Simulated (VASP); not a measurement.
# YBe (Fm-3m) in VASP: further runs

Runs on YBe. Level: PBE. Tasks: single point, relaxation of cell and atoms.

Program: VASP 6.6.1. These are calculated values, not measurements. Logs are shortened: lines on timing, memory, paths and dates and some standing lists are left out, and cuts for length are marked.

## 1. The cell of the first run

Symmetry: Fm-3m, No. 225, cubic system. The conventional cell has a = 5.684 Å, b = 5.684 Å, c = 5.684 Å, α = 90.00°, β = 90.00°, γ = 90.00°. Be (site symmetry m-3m) has 6 Y at 2.84 Å within 3.7 Å. Within 3.7 Å of Y (site symmetry m-3m) lie 6 Be at 2.84 Å.

## 2. Single point, PBE, non-collinear spin, zero start, spin-orbit coupling

INCAR

```
ALGO = Normal
EDIFF = 1E-6
ENCUT = 600
GGA = PE
GGA_COMPAT = False
ISIF = 2
ISMEAR = 0
LASPH = True
LCHARG = True
LMAXMIX = 4
LNONCOLLINEAR = True
LORBIT = 11
LORBMOM = True
LREAL = False
LSORBIT = True
LVHAR = True
LWAVE = False
MAGMOM = 0 0 0 0 0 0
NBANDS = 25
NELM = 200
PREC = Accurate
SIGMA = 0.0636
```

KPOINTS

```
k-points
0
Gamma
  6 6 6
```

POSCAR

```
YBe
1.0
    0.0000000000      2.8419161793      2.8419161793
    2.8419161793      0.0000000000      2.8419161793
    2.8419161793      2.8419161793      0.0000000000
Be Y
1 1
Direct
    0.5000000000      0.5000000000      0.5000000000
    0.0000000000      0.0000000000      0.0000000000
```

Potentials or basis: VASP PAW PBE potentials, release 64 (Be, Y_sv).

Run with:

```sh
$ cat potpaw_PBE.64/Be/POTCAR potpaw_PBE.64/Y_sv/POTCAR > POTCAR
$ mpirun -np 1 vasp_ncl > vasp.out
```

OUTCAR:

```text
EDIFF = 1E-6
   ENCUT = 600
   GGA = PE
   ISIF = 2
   ISMEAR = 0
   LASPH = True
   LNONCOLLINEAR = True
   LORBIT = 11
   LREAL = False
   LSORBIT = True
   NELM = 200
   PREC = Accurate

 ion  position               nearest neighbor table
   1  0.500  0.500  0.500-   2 2.84   2 2.84   2 2.84   2 2.84   2 2.84   2 2.84
   2  0.000  0.000  0.000-   1 2.84   1 2.84   1 2.84   1 2.84   1 2.84   1 2.84

  LATTYP: Found a face centered cubic cell.
 ALAT       =     5.6838323586

  Lattice vectors:

 A1 = (   0.0000000000,   2.8419161793,   2.8419161793)
 A2 = (   2.8419161793,   0.0000000000,   2.8419161793)
 A3 = (   2.8419161793,   2.8419161793,   0.0000000000)

Analysis of symmetry for initial positions (statically):
=====================================================================
 Subroutine PRICEL returns:
 Original cell was already a primitive cell.

 Routine SETGRP: Setting up the symmetry group for a
 face centered cubic supercell.

 Subroutine GETGRP returns: Found 48 space group operations
 (whereof 48 operations were pure point group operations)
 out of a pool of 48 trial point group operations.

The static configuration has the point symmetry O_h .

Analysis of symmetry for dynamics (positions and initial velocities):
=====================================================================
 Subroutine PRICEL returns:
 Original cell was already a primitive cell.

 Routine SETGRP: Setting up the symmetry group for a
 face centered cubic supercell.

 Subroutine GETGRP returns: Found 48 space group operations
 (whereof 48 operations were pure point group operations)
 out of a pool of 48 trial point group operations.

The dynamic configuration has the point symmetry O_h .

Analysis of structural, dynamic, and magnetic symmetry:
=====================================================================
 Subroutine PRICEL returns:
 Original cell was already a primitive cell.

 Routine SETGRP: Setting up the symmetry group for a
 face centered cubic supercell.

 Subroutine GETGRP returns: Found 48 space group operations
 (whereof 48 operations were pure point group operations)
 out of a pool of 48 trial point group operations.

The overall configuration has the point symmetry O_h .

 Subroutine INISYM returns: Found 48 space group operations
 (whereof 48 operations are pure point group operations),
 and found     1 'primitive' translations

----------------------------------------------------------------------------------------

                                     Primitive cell

  volume of cell :      45.9054

  direct lattice vectors                    reciprocal lattice vectors
     0.000000000  2.841916179  2.841916179    -0.175937631  0.175937631  0.175937631
     2.841916179  0.000000000  2.841916179     0.175937631 -0.175937631  0.175937631
     2.841916179  2.841916179  0.000000000     0.175937631  0.175937631 -0.175937631

  length of vectors
     4.019076404  4.019076404  4.019076404     0.304732916  0.304732916  0.304732916

  position of ions in fractional coordinates (direct lattice)
     0.500000000  0.500000000  0.500000000
     0.000000000  0.000000000  0.000000000

  ion indices of the primitive-cell ions
   primitive index   ion index
                 1           1
                 2           2

----------------------------------------------------------------------------------------

 KPOINTS: k-points

Automatic generation of k-mesh.
 Grid dimensions read from file:
[... 98 lines left out ...]

 number of electron      12.9999999 magnetization       0.0000000      0.0000000     -0.0000000

 Free energy of the ion-electron system (eV)
  ---------------------------------------------------
  ext. energy  EPLUGINS =         0.00000000
  ---------------------------------------------------
  free energy    TOTEN  =        -9.32710489 eV

  energy without entropy =       -9.32220584  energy(sigma->0) =       -9.32465537

 E-fermi :   2.5392     XC(G=0):  -9.3121

 val. band max:        2.5240783460   @ k =  -0.3333   0.1667   0.0000
 cond. band min:       2.5754597077   @ k =   0.5000   0.5000   0.0000
 fundamental gap:      0.0513813617
 Fermi energy:         2.5392177206

 k-point     1 :       0.0000    0.0000    0.0000
  band No.  band energies     occupation
      1     -39.7239      1.00000
      2     -39.7239      1.00000
      3     -20.5741      1.00000
      4     -20.5741      1.00000
      5     -19.1525      1.00000
      6     -19.1525      1.00000
[... 437 lines left out ...]
     24       7.4360      0.00000
     25       9.1844      0.00000

------------------------ aborting loop because EDIFF is reached ----------------------------------------

  FORCE on cell =-STRESS in cart. coord.  units (eV):
  Direction    XX          YY          ZZ          XY          YZ          ZX
  --------------------------------------------------------------------------------------
  -------------------------------------------------------------------------------------
  Total       -0.0077257     -0.0077257     -0.0077257      0.0000000     -0.0000000      0.0000000
  in kB       -0.2696408     -0.2696408     -0.2696408      0.0000000     -0.0000000      0.0000000
  external PRESSURE =      -0.2696408 kB  Pullay stress =       0.0000000 kB

 VOLUME and BASIS-vectors are now :
 -----------------------------------------------------------------------------
  energy-cutoff  :      600.00
  volume of cell :       45.91
      direct lattice vectors                 reciprocal lattice vectors
     0.000000000  2.841916179  2.841916179    -0.175937631  0.175937631  0.175937631
     2.841916179  0.000000000  2.841916179     0.175937631 -0.175937631  0.175937631
     2.841916179  2.841916179  0.000000000     0.175937631  0.175937631 -0.175937631

 POSITION                                       TOTAL-FORCE (eV/Angst)
 -----------------------------------------------------------------------------------
      2.84192      2.84192      2.84192         0.000000      0.000000     -0.000000
      0.00000      0.00000      0.00000         0.000000      0.000000      0.000000
 -----------------------------------------------------------------------------------
    total drift:                                0.000000     -0.000000     -0.000000

  FREE ENERGIE OF THE ION-ELECTRON SYSTEM (eV)
  ---------------------------------------------------
  free  energy   TOTEN  =        -9.3271048924 eV

  energy  without entropy=       -9.3222058403  energy(sigma->0) =       -9.32465537

 orbital moment (x)

 # of ion     p       d       f       tot
 ------------------------------------------------
  1        -0.000   0.000   0.000  -0.000
  2         0.000  -0.000  -0.000   0.000
 ------------------------------------------------
            0.000  -0.000  -0.000   0.000

 orbital moment (y)

 # of ion     p       d       f       tot
 ------------------------------------------------
  1         0.000   0.000   0.000   0.000
  2         0.000  -0.000   0.000   0.000
 ------------------------------------------------
            0.000  -0.000   0.000   0.000

 orbital moment (z)

 # of ion     p       d       f       tot
 ------------------------------------------------
  1         0.000   0.000   0.000   0.000
  2         0.000   0.000   0.000   0.000
 ------------------------------------------------
            0.000   0.000   0.000   0.000

 Spin-Orbit-Coupling matrix elements

 Ion:    1  E_soc:      0.0000099
 l=   1
     0.0000000     0.0000016     0.0000016
     0.0000016     0.0000000     0.0000016
     0.0000016     0.0000016     0.0000000
 l=   2
     0.0000000     0.0000000     0.0000000     0.0000000     0.0000000
     0.0000000     0.0000000     0.0000000     0.0000000     0.0000000
     0.0000000     0.0000000     0.0000000     0.0000000     0.0000000
     0.0000000     0.0000000     0.0000000     0.0000000     0.0000000
     0.0000000     0.0000000     0.0000000     0.0000000     0.0000000
 l=   3
     0.0000000     0.0000000     0.0000000     0.0000000     0.0000000     0.0000000     0.0000000
     0.0000000     0.0000000     0.0000000     0.0000000     0.0000000     0.0000000     0.0000000
     0.0000000     0.0000000     0.0000000     0.0000000     0.0000000     0.0000000     0.0000000
     0.0000000     0.0000000     0.0000000     0.0000000     0.0000000     0.0000000     0.0000000
     0.0000000     0.0000000     0.0000000     0.0000000     0.0000000     0.0000000     0.0000000
     0.0000000     0.0000000     0.0000000     0.0000000     0.0000000     0.0000000     0.0000000
     0.0000000     0.0000000     0.0000000     0.0000000     0.0000000     0.0000000     0.0000000

 Ion:    2  E_soc:     -0.0978476
 l=   1
     0.0000000    -0.0160555    -0.0160555
    -0.0160555     0.0000000    -0.0160555
    -0.0160555    -0.0160555     0.0000000
 l=   2
     0.0000000    -0.0000527     0.0000000    -0.0000527    -0.0001997
    -0.0000527     0.0000000    -0.0001498    -0.0000527    -0.0000499
     0.0000000    -0.0001498     0.0000000    -0.0001498     0.0000000
    -0.0000527    -0.0000527    -0.0001498     0.0000000    -0.0000499
    -0.0001997    -0.0000499     0.0000000    -0.0000499     0.0000000
 l=   3
     0.0000000     0.0000000     0.0000000     0.0000000     0.0000000     0.0000000     0.0000000
     0.0000000     0.0000000     0.0000000     0.0000000     0.0000000     0.0000000     0.0000000
     0.0000000     0.0000000     0.0000000     0.0000000     0.0000000     0.0000000     0.0000000
     0.0000000     0.0000000     0.0000000     0.0000000     0.0000000     0.0000000     0.0000000
     0.0000000     0.0000000     0.0000000     0.0000000     0.0000000     0.0000000     0.0000000
     0.0000000     0.0000000     0.0000000     0.0000000     0.0000000     0.0000000     0.0000000
     0.0000000     0.0000000     0.0000000     0.0000000     0.0000000     0.0000000     0.0000000

 total charge

# of ion       s       p       d       f       tot
--------------------------------------------------
    1        0.531   0.403   0.000   0.000   0.934
    2        2.211   6.368   0.859   0.010   9.449
--------------------------------------------------
tot          2.742   6.771   0.859   0.010  10.383

 magnetization (x)

# of ion       s       p       d       f       tot
--------------------------------------------------
    1        0.000   0.000   0.000   0.000   0.000
    2        0.000   0.000  -0.000   0.000  -0.000
--------------------------------------------------
tot          0.000   0.000  -0.000   0.000  -0.000

 magnetization (y)

# of ion       s       p       d       f       tot
--------------------------------------------------
    1        0.000   0.000   0.000   0.000   0.000
    2        0.000   0.000   0.000   0.000   0.000
--------------------------------------------------
tot          0.000   0.000   0.000   0.000   0.000

 magnetization (z)

# of ion       s       p       d       f       tot
--------------------------------------------------
    1        0.000   0.000   0.000   0.000   0.000
    2        0.000   0.000  -0.000   0.000   0.000
--------------------------------------------------
tot          0.000   0.000  -0.000   0.000   0.000
```

Wall time 88 s (1 thread of Intel Xeon 8481C, shared host); peak memory 0.33 GiB.

What came out:

| Property | Result |
| --- | --- |
| Free energy | -9.3271 eV |
| Pressure | 0.0 GPa |
| Net moment | 0.00 μB per cell |
| Valence electrons inside the program's atomic spheres | Be 0.93; Y 9.45 |

Moments on the atoms (μB; x, y, z):
```
Be  0.00 0.00 0.00
Y   0.00 0.00 0.00
```

(Continued in part 2 of 2.)
